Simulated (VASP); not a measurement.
# P in VASP: further runs, part 3 of 3

VASP 6.6.1. The steps go on from the part before.

## Step 7: Single point, PBE (biaxial strain in the a-b plane: -1.5 %, then relaxed in part)

Input file INCAR:

```
SYSTEM = P
PREC     = Accurate       ! precision mode
ENCUT    = 520            ! plane-wave cutoff, eV
EDIFF    = 1E-6           ! SCF threshold, eV
ISMEAR   = 0              ! smearing method
SIGMA    = 0.02           ! smearing width, eV
LREAL    = .FALSE.        ! projectors in reciprocal space
LASPH    = .TRUE.         ! aspherical terms in the spheres
NELM     = 80             ! most SCF steps
ALGO     = Normal         ! electronic algorithm
ISIF     = 2              ! what is computed and relaxed
LWAVE    = .FALSE.        ! write WAVECAR
LCHARG   = .FALSE.        ! write CHGCAR
GGA      = PE             ! functional
NBANDS   = 18             ! bands
```

Input file KPOINTS:

```
Automatic mesh
0
G
  8 1 6
  0 0 0
```

Input file POSCAR:

```
P
1.0
    3.2535727195      0.0000000000      0.0000000000
    0.0000000000     34.3400202872      0.0000000000
    0.0000000000      0.0000000000      4.6697026030
P
4
Direct
    0.0000000000      0.9693738686      0.5895097696
    0.0000000000      0.0306261314      0.4104902304
    0.5000000000      0.0306261314      0.0895097696
    0.5000000000      0.9693738686      0.9104902304
```

Potentials or basis: VASP PAW PBE potentials, release 64 (P).

Run with:

```
cat potpaw_PBE.64/P/POTCAR > POTCAR
mpirun -np 1 vasp_std > vasp.out
```

OUTCAR:

```text
SYSTEM = P
   PREC = Accurate
   ENCUT = 520
   EDIFF = 1E-6
   ISMEAR = 0
   LREAL = .FALSE.
   LASPH = .TRUE.
   NELM = 80
   ISIF = 2
   GGA = PE

 ion  position               nearest neighbor table
   1  0.000  0.969  0.590-   4 2.21   4 2.21   2 2.26
   2  0.000  0.031  0.410-   3 2.21   3 2.21   1 2.26
   3  0.500  0.031  0.090-   2 2.21   2 2.21   4 2.26
   4  0.500  0.969  0.910-   1 2.21   1 2.21   3 2.26

  LATTYP: Found a simple orthorhombic cell.
 ALAT       =     3.2535727195
 B/A-ratio  =     1.4352537981
 C/A-ratio  =    10.5545574812

  Lattice vectors:

 A1 = (  -3.2535727195,   0.0000000000,   0.0000000000)
 A2 = (   0.0000000000,   0.0000000000,   4.6697026030)
 A3 = (   0.0000000000,  34.3400202872,   0.0000000000)

Analysis of symmetry for initial positions (statically):
=====================================================================
 Subroutine PRICEL returns:
 Original cell was already a primitive cell.

 Routine SETGRP: Setting up the symmetry group for a
 simple orthorhombic supercell.

 Subroutine GETGRP returns: Found  8 space group operations
 (whereof  4 operations were pure point group operations)
 out of a pool of  8 trial point group operations.

The static configuration has the point symmetry C_2h.
 The point group associated with its full space group is D_2h.

Analysis of symmetry for dynamics (positions and initial velocities):
=====================================================================
 Subroutine PRICEL returns:
 Original cell was already a primitive cell.

 Routine SETGRP: Setting up the symmetry group for a
 simple orthorhombic supercell.

 Subroutine GETGRP returns: Found  8 space group operations
 (whereof  4 operations were pure point group operations)
 out of a pool of  8 trial point group operations.

The dynamic configuration has the point symmetry C_2h.
 The point group associated with its full space group is D_2h.

 Subroutine INISYM returns: Found  8 space group operations
 (whereof  4 operations are pure point group operations),
 and found     1 'primitive' translations

----------------------------------------------------------------------------------------

                                     Primitive cell

  volume of cell :     521.7354

  direct lattice vectors                    reciprocal lattice vectors
     3.253572720  0.000000000  0.000000000     0.307354433  0.000000000  0.000000000
     0.000000000 34.340020287  0.000000000     0.000000000  0.029120542  0.000000000
     0.000000000  0.000000000  4.669702603     0.000000000  0.000000000  0.214146400

  length of vectors
     3.253572720 34.340020287  4.669702603     0.307354433  0.029120542  0.214146400

  position of ions in fractional coordinates (direct lattice)
     0.000000000  0.969373869  0.589509770
     0.000000000  0.030626131  0.410490230
     0.500000000  0.030626131  0.089509770
     0.500000000  0.969373869  0.910490230

  ion indices of the primitive-cell ions
   primitive index   ion index
                 1           1
                 2           2
                 3           3
                 4           4

----------------------------------------------------------------------------------------

 KPOINTS: Automatic mesh

Automatic generation of k-mesh.
 Grid dimensions read from file:
 generate k-points for:    8    1    6

 Generating k-lattice:

  Cartesian coordinates                     Fractional coordinates (reciprocal lattice)
     0.038419304  0.000000000  0.000000000     0.125000000  0.000000000  0.000000000
     0.000000000  0.029120542  0.000000000     0.000000000  1.000000000  0.000000000
     0.000000000  0.000000000  0.035691067     0.000000000  0.000000000  0.166666667

  Length of vectors
     0.038419304  0.029120542  0.035691067

  Shift w.r.t. Gamma in fractional coordinates (k-lattice)
     0.000000000  0.000000000  0.000000000

 Subroutine IBZKPT returns following result:
 ===========================================

 Found     20 irreducible k-points:

 Following reciprocal coordinates:
            Coordinates               Weight
  0.000000  0.000000  0.000000      1.000000
  0.125000  0.000000  0.000000      2.000000
  0.250000  0.000000  0.000000      2.000000
  0.375000  0.000000  0.000000      2.000000
  0.500000  0.000000  0.000000      1.000000
  0.000000  0.000000  0.166667      2.000000
[... 12 lines left out ...]
  0.375000  0.000000  0.500000      2.000000
  0.500000  0.000000  0.500000      1.000000
   k-points           NKPTS =     20   k-points in BZ     NKDIM =     20   number of bands    NBANDS=     18
   number of dos      NEDOS =    301   number of ions     NIONS =      4
   total plane-waves  NPLWV = 221184
   dimension x,y,z NGX =    24 NGY =  256 NGZ =   36
   dimension x,y,z NGXF=    48 NGYF=  512 NGZF=   72
   ions per type =               4
   NGX,Y,Z   is equivalent  to a cutoff of  12.26, 12.39, 12.82 a.u.
   NGXF,Y,Z  is equivalent  to a cutoff of  24.53, 24.79, 25.63 a.u.
 SYSTEM =  P
   PREC   = accura    normal or accurate (medium, high low for compatibility)
   ISTART =      0    job   : 0-new  1-cont  2-samecut
   ICHARG =      2    charge: 1-file 2-atom 10-const
   ISPIN  =      1    spin polarized calculation?
   LNONCOLLINEAR =      F non collinear calculations
   LSORBIT =      F    spin-orbit coupling
   LASPH  =      T    aspherical Exc in radial PAW
   ENCUT  =  520.0 eV  38.22 Ry    6.18 a.u.   6.05 63.85  8.68*2*pi/ulx,y,z
   NELM   =     80;   NELMIN=  2; NELMDL= -5     # of ELM steps
   EDIFF  = 0.1E-05   stopping-criterion for ELM
   LREAL  =      F    real-space projection
   EDIFFG = 0.1E-04   stopping-criterion for IOM
   NSW    =      0    number of steps for IOM
   IBRION =     -1    ionic relax: 0-MD 1-quasi-New 2-CG
   NFREE  =      0    steps in history (QN), initial steepest desc. (CG)
   ISIF   =      2    stress and relaxation
   ISYM   =      2    0-nonsym 1-usesym 2-fastsym
   POTIM  = 0.5000    time-step for ionic-motion
   TEBEG  =    0.0;   TEEND  =   0.0 temperature during run
   PSTRESS=    0.0 pullay stress
   NELECT =      20.0000    total number of electrons
   NUPDOWN=      -1.0000    fix difference up-down
   EMIN   =  10.00;   EMAX   =-10.00  energy-range for DOS
   EFERMI =   0.00;   METHOD = LEGACY
   ISMEAR =     0;   SIGMA  =   0.02  broadening in eV -4-tet -1-fermi 0-gaus
   EFERMI_NEDOS =   21; number of points for ismear=-14 and -15
   IALGO  =     38    algorithm
   IMIX   =      4    mixing-type and parameters
     AMIX     =   0.40;   BMIX     =  1.00
     AMIX_MAG =   1.60;   BMIX_MAG =  1.00
  volume/ion in A,a.u.               =     130.43       880.21
  Fermi-wavevector in a.u.,A,eV,Ry     =   0.551994  1.043118  4.145667  0.304698
  Thomas-Fermi vector in A             =   1.584241
   LORBIT       =      0    0 simple, 1 ext, 2 COOP (PROOUT), +10 PAW based schemes
   GGA     = PE    functional components
   LHFCALC =     F    Hartree Fock is set to
   AEXX    =    0.0000 exact exchange contribution
   IVDW    =     0    specifies the selected vdW correction
   LEPSILON=     F    determine dielectric tensor
   LRPA    =     F    only Hartree local field effects (RPA)
 non-spin polarized calculation
 Gauss-broadening in eV      SIGMA  =   0.02
  energy-cutoff  :      520.00
  volume of cell :      521.74
 maximum number of plane-waves:     14144
   NGX = 13   NGY =127   NGZ = 17

 number of electron      19.9999997 magnetization

 Free energy of the ion-electron system (eV)
  ---------------------------------------------------
  ext. energy  EPLUGINS =         0.00000000
  ---------------------------------------------------
  free energy    TOTEN  =       -21.45917547 eV

  energy without entropy =      -21.45917547  energy(sigma->0) =      -21.45917547

 E-fermi :  -3.3241     XC(G=0):  -1.8030

 val. band max:       -3.4618741982   @ k =   0.0000   0.0000   0.0000
 cond. band min:      -2.5712825956   @ k =   0.0000   0.0000   0.0000
 fundamental gap:      0.8905916026
 Fermi energy:        -3.3240645507

 k-point     1 :       0.0000    0.0000    0.0000
  band No.  band energies     occupation
      1     -18.4054      2.00000
      2     -15.9977      2.00000
      3     -12.6404      2.00000
      4      -9.1268      2.00000
      5      -8.2183      2.00000
      6      -7.9659      2.00000
[... 397 lines left out ...]
      5      -8.3654      2.00000
      6      -8.3654      2.00000
[... 10 lines left out ...]
     17       3.0503      0.00000
     18       3.0503      0.00000

------------------------ aborting loop because EDIFF is reached ----------------------------------------

  FORCE on cell =-STRESS in cart. coord.  units (eV):
  Direction    XX          YY          ZZ          XY          YZ          ZX
  --------------------------------------------------------------------------------------
  -------------------------------------------------------------------------------------
  Total        1.2393501     -0.1340515     -0.1712441      0.0000000      0.0000000      0.0000000
  in kB        3.8058731     -0.4116538     -0.5258670      0.0000000      0.0000000      0.0000000
  external PRESSURE =       0.9561174 kB  Pullay stress =       0.0000000 kB

 VOLUME and BASIS-vectors are now :
 -----------------------------------------------------------------------------
  energy-cutoff  :      520.00
  volume of cell :      521.74
      direct lattice vectors                 reciprocal lattice vectors
     3.253572720  0.000000000  0.000000000     0.307354433  0.000000000  0.000000000
     0.000000000 34.340020287  0.000000000     0.000000000  0.029120542  0.000000000
     0.000000000  0.000000000  4.669702603     0.000000000  0.000000000  0.214146400

 POSITION                                       TOTAL-FORCE (eV/Angst)
 -----------------------------------------------------------------------------------
      0.00000     33.28832      2.75284        -0.000000      0.028823      0.040950
      0.00000      1.05170      1.91687         0.000000     -0.028823     -0.040950
      1.62679      1.05170      0.41798         0.000000     -0.028823      0.040950
      1.62679     33.28832      4.25172        -0.000000      0.028823     -0.040950
 -----------------------------------------------------------------------------------
    total drift:                               -0.000000     -0.000000     -0.000000

  FREE ENERGIE OF THE ION-ELECTRON SYSTEM (eV)
  ---------------------------------------------------
  free  energy   TOTEN  =       -21.4591754700 eV

  energy  without entropy=      -21.4591754700  energy(sigma->0) =      -21.45917547
```

Wall time 3.3 min (1 thread of Intel Xeon Platinum 8488C (Sapphire Rapids), shared host); peak memory 0.54 GiB.

Results:

- Free energy: -21.4592 eV
- Largest force: 0.050 eV/Å
- Band gap on the k mesh: 0.89 eV

Forces on the atoms (eV/Å):
```
P    0.000  0.029  0.041
P    0.000 -0.029 -0.041
P    0.000 -0.029  0.041
P    0.000  0.029 -0.041
```

Caveat: the cell differs from its parent crystal (biaxial strain in the a-b plane: -1.5 %, then relaxed in part); there is no dipole correction, which matters where the two faces differ.

## Step 8: The runs side by side

| cell | gap on the mesh (eV) | largest force (eV/Å) |
| --- | --- | --- |
| a = 3.154, b = 33.294, c = 4.753 Å, 4 atoms, atomic positions A | 0.81 | 0.06 |
| a = 3.154, b = 33.294, c = 4.760 Å, 4 atoms, atomic positions B | 0.98 | 0.27 |
| a = 3.204, b = 33.817, c = 4.711 Å, 4 atoms, atomic positions B | 0.86 | 0.05 |
| a = 3.204, b = 33.817, c = 4.718 Å, 4 atoms, atomic positions C | 1.03 | 0.27 |
| a = 3.254, b = 34.340, c = 4.670 Å, 4 atoms, atomic positions C | 0.89 | 0.05 |

Alike in all rows: task single point; level PBE; potentials or basis VASP PAW PBE potentials, release 64 (P); no spin polarisation; k mesh 8 × 1 × 6; cutoff (eV) 520; smearing gaussian 0.02 eV.

Caveats: there is no dipole correction, which matters where the two faces differ.

Absolute energies hang on the potentials; compare differences alone.
